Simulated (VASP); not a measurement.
# LaPRuO (P4/nmm) in VASP: single point with PBE+D3(BJ)

Aim: the single point of LaPRuO with PBE+D3(BJ).

Everything below comes from runs of VASP 6.6.1. Logs are shortened: lines on timing, memory, paths and dates and some standing lists are left out, and cuts for length are marked.

## 1. The cell of the first run

The structure is tetragonal, space group P4/nmm (No. 129). Conventional cell: a = 4.038 Å, b = 4.038 Å, c = 8.327 Å, α = 90.00°, β = 90.00°, γ = 90.00°. La (site symmetry 4mm) has 4 O at 2.36 Å within 3.1 Å. Within 3.1 Å of P (site symmetry 4mm) lie 4 Ru at 2.33 Å. Ru (site symmetry -4m2) has 4 P at 2.33 Å and 4 Ru at 2.86 Å within 3.1 Å. O (site symmetry -4m2) has 4 La at 2.36 Å and 4 O at 2.86 Å within 3.1 Å.

## 2. Single point, PBE+D3(BJ)

Input file INCAR:

```
SYSTEM = LaPRuO
PREC     = Accurate       ! precision mode
ENCUT    = 520            ! plane-wave cutoff, eV
EDIFF    = 1E-7           ! SCF threshold, eV
ISMEAR   = 0              ! smearing method
SIGMA    = 0.1            ! smearing width, eV
LREAL    = .FALSE.        ! projectors in reciprocal space
LASPH    = .TRUE.         ! aspherical terms in the spheres
NELM     = 100            ! most SCF steps
ALGO     = Normal         ! electronic algorithm
ISIF     = 2              ! what is computed and relaxed
LWAVE    = .FALSE.        ! write WAVECAR
LCHARG   = .FALSE.        ! write CHGCAR
GGA      = PE             ! functional
IVDW     = 12             ! dispersion correction
NBANDS   = 46             ! bands
```

Input file KPOINTS:

```
Automatic mesh
0
G
  10 10 4
  0 0 0
```

Input file POSCAR:

```
LaPRuO
1.0
    4.0375866557      0.0000000000      0.0000000000
    0.0000000000      4.0375866557      0.0000000000
    0.0000000000      0.0000000000      8.3270410877
La P Ru O
2 2 2 2
Direct
    0.0000000000      0.5000000000      0.8532068043
    0.5000000000      0.0000000000      0.1467931957
    0.5000000000      0.0000000000      0.6385717151
    0.0000000000      0.5000000000      0.3614282849
    0.0000000000      0.0000000000      0.5000000000
    0.5000000000      0.5000000000      0.5000000000
    0.5000000000      0.5000000000      0.0000000000
    0.0000000000      0.0000000000      0.0000000000
```

Potentials or basis: VASP PAW PBE potentials, release 64 (La, P, Ru_pv, O).

Started as:

```console
cat potpaw_PBE.64/La/POTCAR potpaw_PBE.64/P/POTCAR potpaw_PBE.64/Ru_pv/POTCAR potpaw_PBE.64/O/POTCAR > POTCAR
mpirun -np 1 vasp_std > vasp.out
```

OUTCAR:

```text
SYSTEM = LaPRuO
   PREC = Accurate
   ENCUT = 520
   EDIFF = 1E-7
   ISMEAR = 0
   LREAL = .FALSE.
   LASPH = .TRUE.
   NELM = 100
   ISIF = 2
   GGA = PE
   IVDW = 12
 IVDW          = 12

 ion  position               nearest neighbor table
   1  0.000  0.500  0.853-   7 2.36   8 2.36   8 2.36   7 2.36
   2  0.500  0.000  0.147-   7 2.36   8 2.36   7 2.36   8 2.36
   3  0.500  0.000  0.639-   5 2.33   6 2.33   6 2.33   5 2.33
   4  0.000  0.500  0.361-   5 2.33   6 2.33   5 2.33   6 2.33
   5  0.000  0.000  0.500-   3 2.33   4 2.33   4 2.33   3 2.33   6 2.86   6 2.86   6 2.86   6 2.86

   6  0.500  0.500  0.500-   3 2.33   4 2.33   3 2.33   4 2.33   5 2.86   5 2.86   5 2.86   5 2.86

   7  0.500  0.500  0.000-   1 2.36   2 2.36   2 2.36   1 2.36
   8  0.000  0.000  0.000-   1 2.36   2 2.36   1 2.36   2 2.36

  LATTYP: Found a simple tetragonal cell.
 ALAT       =     4.0375866557
 C/A-ratio  =     2.0623807729

  Lattice vectors:

 A1 = (   4.0375866557,   0.0000000000,   0.0000000000)
 A2 = (   0.0000000000,   4.0375866557,   0.0000000000)
 A3 = (   0.0000000000,   0.0000000000,   8.3270410877)

Analysis of symmetry for initial positions (statically):
=====================================================================
 Subroutine PRICEL returns:
 Original cell was already a primitive cell.

 Routine SETGRP: Setting up the symmetry group for a
 simple tetragonal supercell.

 Subroutine GETGRP returns: Found 16 space group operations
 (whereof  8 operations were pure point group operations)
 out of a pool of 16 trial point group operations.

The static configuration has the point symmetry D_2d.
 The point group associated with its full space group is D_4h.

Analysis of symmetry for dynamics (positions and initial velocities):
=====================================================================
 Subroutine PRICEL returns:
 Original cell was already a primitive cell.

 Routine SETGRP: Setting up the symmetry group for a
 simple tetragonal supercell.

 Subroutine GETGRP returns: Found 16 space group operations
 (whereof  8 operations were pure point group operations)
 out of a pool of 16 trial point group operations.

The dynamic configuration has the point symmetry D_2d.
 The point group associated with its full space group is D_4h.

 Subroutine INISYM returns: Found 16 space group operations
 (whereof  8 operations are pure point group operations),
 and found     1 'primitive' translations

----------------------------------------------------------------------------------------

                                     Primitive cell

  volume of cell :     135.7483

  direct lattice vectors                    reciprocal lattice vectors
     4.037586656  0.000000000  0.000000000     0.247672703  0.000000000  0.000000000
     0.000000000  4.037586656  0.000000000     0.000000000  0.247672703  0.000000000
     0.000000000  0.000000000  8.327041088     0.000000000  0.000000000  0.120090677

  length of vectors
     4.037586656  4.037586656  8.327041088     0.247672703  0.247672703  0.120090677

  position of ions in fractional coordinates (direct lattice)
     0.000000000  0.500000000  0.853206804
     0.500000000  0.000000000  0.146793196
     0.500000000  0.000000000  0.638571715
     0.000000000  0.500000000  0.361428285
     0.000000000  0.000000000  0.500000000
     0.500000000  0.500000000  0.500000000
     0.500000000  0.500000000  0.000000000
     0.000000000  0.000000000  0.000000000

  ion indices of the primitive-cell ions
   primitive index   ion index
                 1           1
                 2           2
                 3           3
                 4           4
                 5           5
                 6           6
                 7           7
                 8           8

----------------------------------------------------------------------------------------

 KPOINTS: Automatic mesh

Automatic generation of k-mesh.
 Grid dimensions read from file:
 generate k-points for:   10   10    4

 Generating k-lattice:

  Cartesian coordinates                     Fractional coordinates (reciprocal lattice)
     0.024767270  0.000000000  0.000000000     0.100000000  0.000000000  0.000000000
     0.000000000  0.024767270  0.000000000     0.000000000  0.100000000  0.000000000
     0.000000000  0.000000000  0.030022669     0.000000000  0.000000000  0.250000000

  Length of vectors
     0.024767270  0.024767270  0.030022669

  Shift w.r.t. Gamma in fractional coordinates (k-lattice)
     0.000000000  0.000000000  0.000000000

 Subroutine IBZKPT returns following result:
 ===========================================

 Found     63 irreducible k-points:

 Following reciprocal coordinates:
            Coordinates               Weight
  0.000000  0.000000  0.000000      1.000000
  0.100000  0.000000  0.000000      4.000000
  0.200000  0.000000  0.000000      4.000000
  0.300000  0.000000  0.000000      4.000000
  0.400000  0.000000  0.000000      4.000000
  0.500000  0.000000  0.000000      2.000000
[... 16 lines left out ...]
  0.100000  0.000000  0.250000      8.000000
  0.200000  0.000000  0.250000      8.000000
 [... further k-points ...]
   k-points           NKPTS =     63   k-points in BZ     NKDIM =     63   number of bands    NBANDS=     46
   number of dos      NEDOS =    301   number of ions     NIONS =      8
   total plane-waves  NPLWV =  57600
   dimension x,y,z NGX =    30 NGY =   30 NGZ =   64
   dimension x,y,z NGXF=    60 NGYF=   60 NGZF=  128
   ions per type =               2   2   2   2
   NGX,Y,Z   is equivalent  to a cutoff of  12.35, 12.35, 12.78 a.u.
   NGXF,Y,Z  is equivalent  to a cutoff of  24.70, 24.70, 25.55 a.u.
 SYSTEM =  LaPRuO
   PREC   = accura    normal or accurate (medium, high low for compatibility)
   ISTART =      0    job   : 0-new  1-cont  2-samecut
   ICHARG =      2    charge: 1-file 2-atom 10-const
   ISPIN  =      1    spin polarized calculation?
   LNONCOLLINEAR =      F non collinear calculations
   LSORBIT =      F    spin-orbit coupling
   LASPH  =      T    aspherical Exc in radial PAW
   ENCUT  =  520.0 eV  38.22 Ry    6.18 a.u.   7.51  7.51 15.48*2*pi/ulx,y,z
   NELM   =    100;   NELMIN=  2; NELMDL= -5     # of ELM steps
   EDIFF  = 0.1E-06   stopping-criterion for ELM
   LREAL  =      F    real-space projection
   EDIFFG = 0.1E-05   stopping-criterion for IOM
   NSW    =      0    number of steps for IOM
   IBRION =     -1    ionic relax: 0-MD 1-quasi-New 2-CG
   NFREE  =      0    steps in history (QN), initial steepest desc. (CG)
   ISIF   =      2    stress and relaxation
   ISYM   =      2    0-nonsym 1-usesym 2-fastsym
   POTIM  = 0.5000    time-step for ionic-motion
   TEBEG  =    0.0;   TEEND  =   0.0 temperature during run
   PSTRESS=    0.0 pullay stress
   NELECT =      72.0000    total number of electrons
   NUPDOWN=      -1.0000    fix difference up-down
   EMIN   =  10.00;   EMAX   =-10.00  energy-range for DOS
   EFERMI =   0.00;   METHOD = LEGACY
   ISMEAR =     0;   SIGMA  =   0.10  broadening in eV -4-tet -1-fermi 0-gaus
   EFERMI_NEDOS =   21; number of points for ismear=-14 and -15
   IALGO  =     38    algorithm
   IMIX   =      4    mixing-type and parameters
     AMIX     =   0.40;   BMIX     =  1.00
     AMIX_MAG =   1.60;   BMIX_MAG =  1.00
  volume/ion in A,a.u.               =      16.97       114.51
  Fermi-wavevector in a.u.,A,eV,Ry     =   1.325178  2.504223 23.893144  1.756097
  Thomas-Fermi vector in A             =   2.454658
   LORBIT       =      0    0 simple, 1 ext, 2 COOP (PROOUT), +10 PAW based schemes
   GGA     = PE    functional components
   LHFCALC =     F    Hartree Fock is set to
   AEXX    =    0.0000 exact exchange contribution
   IVDW    =    12    specifies the selected vdW correction
   LEPSILON=     F    determine dielectric tensor
   LRPA    =     F    only Hartree local field effects (RPA)
 non-spin polarized calculation
 Gauss-broadening in eV      SIGMA  =   0.10
  energy-cutoff  :      520.00
  volume of cell :      135.75
 maximum number of plane-waves:      3691
   NGX = 15   NGY = 15   NGZ = 31

 number of electron      71.9999994 magnetization

 Free energy of the ion-electron system (eV)
  ---------------------------------------------------
  ext. energy  EPLUGINS =         0.00000000
  ---------------------------------------------------
  free energy    TOTEN  =       -65.48215277 eV

  energy without entropy =      -65.46814889  energy(sigma->0) =      -65.47515083

 E-fermi :   8.9268     XC(G=0): -11.1594

 val. band max:        8.9257548614   @ k =   0.1000   0.1000   0.2500
 cond. band min:       8.9309894150   @ k =   0.1000   0.0000   0.5000
 fundamental gap:      0.0052345536
 Fermi energy:         8.9268021054

 k-point     1 :       0.0000    0.0000    0.0000
  band No.  band energies     occupation
      1     -33.7065      2.00000
      2     -33.7065      2.00000
      3     -33.4131      2.00000
      4     -33.4131      2.00000
      5     -33.3292      2.00000
      6     -33.2537      2.00000
[... 38 lines left out ...]
     45      12.2118      0.00000
     46      12.2588      0.00000

 k-point     2 :       0.1000    0.0000    0.0000
  band No.  band energies     occupation
      1     -33.7003      2.00000
      2     -33.6994      2.00000
      3     -33.4213      2.00000
      4     -33.4204      2.00000
      5     -33.3273      2.00000
      6     -33.2555      2.00000
[... 38 lines left out ...]
     45      12.1787      0.00000
     46      12.2506      0.00000

 k-point     3 :       0.2000    0.0000    0.0000
  band No.  band energies     occupation
      1     -33.6820      2.00000
      2     -33.6789      2.00000
      3     -33.4448      2.00000
      4     -33.4416      2.00000
      5     -33.3217      2.00000
      6     -33.2606      2.00000
[... 1018 lines left out ...]
     45      12.2611      0.00000
     46      12.3095      0.00000

 k-point    24 :       0.2000    0.0000    0.2500
  band No.  band energies     occupation
      1     -33.6820      2.00000
      2     -33.6789      2.00000
      3     -33.4448      2.00000
      4     -33.4416      2.00000
      5     -33.3217      2.00000
      6     -33.2606      2.00000
[... 38 lines left out ...]
     45      12.2240      0.00000
     46      12.2558      0.00000

 [... further k-points ...]

------------------------ aborting loop because EDIFF is reached ----------------------------------------

 Edisp (eV)   -3.16363

 E8    (eV) :    -1.4631

  FORCE on cell =-STRESS in cart. coord.  units (eV):
  Direction    XX          YY          ZZ          XY          YZ          ZX
  --------------------------------------------------------------------------------------
  -------------------------------------------------------------------------------------
  Total      -0.17860    -0.17860    -0.19955     0.00000     0.00000     0.00000
  in kB      -2.10794    -2.10794    -2.35518     0.00000     0.00000     0.00000
  external pressure =       -2.19 kB  Pullay stress =        0.00 kB

 VOLUME and BASIS-vectors are now :
 -----------------------------------------------------------------------------
  energy-cutoff  :      520.00
  volume of cell :      135.75
      direct lattice vectors                 reciprocal lattice vectors
     4.037586656  0.000000000  0.000000000     0.247672703  0.000000000  0.000000000
     0.000000000  4.037586656  0.000000000     0.000000000  0.247672703  0.000000000
     0.000000000  0.000000000  8.327041088     0.000000000  0.000000000  0.120090677

 POSITION                                       TOTAL-FORCE (eV/Angst)
 -----------------------------------------------------------------------------------
      0.00000      2.01879      7.10469         0.000000      0.000000      0.008036
      2.01879      0.00000      1.22235         0.000000      0.000000     -0.008036
      2.01879      0.00000      5.31741         0.000000      0.000000     -0.000658
      0.00000      2.01879      3.00963         0.000000      0.000000      0.000658
      0.00000      0.00000      4.16352         0.000000     -0.000000      0.000000
      2.01879      2.01879      4.16352        -0.000000      0.000000      0.000000
      2.01879      2.01879      0.00000         0.000000     -0.000000      0.000000
      0.00000      0.00000      0.00000         0.000000      0.000000      0.000000
 -----------------------------------------------------------------------------------
    total drift:                                0.000000      0.000000      0.000000

  FREE ENERGIE OF THE ION-ELECTRON SYSTEM (eV)
  ---------------------------------------------------
  free  energy   TOTEN  =       -68.6457803819 eV

  energy  without entropy=      -68.6317764973  energy(sigma->0) =      -68.63877844
```

It took 7.9 min on 1 thread of Intel Xeon Platinum 8259CL at 2.50GHz (Skylake/Cascade Lake), shared host; peak memory 0.51 GiB.

What came out:

```yaml
Free_energy: -68.6458 eV
Pressure: -0.2 GPa
Largest_force: 0.008 eV/Å
Band_gap_on_the_k_mesh: zero (bands 36 and 37 overlap by 1.01 eV)
Dispersion_energy_per_atom: -0.395 eV
```

Forces in eV/Å, atoms in the order of the input:
```
La   0.000  0.000  0.008
La   0.000  0.000 -0.008
P    0.000  0.000 -0.001
P    0.000  0.000  0.001
Ru   0.000  0.000  0.000
Ru   0.000  0.000  0.000
O    0.000  0.000  0.000
O    0.000  0.000  0.000
```

Caveat: spin-orbit coupling is left out, which moves the levels of the heavy elements.
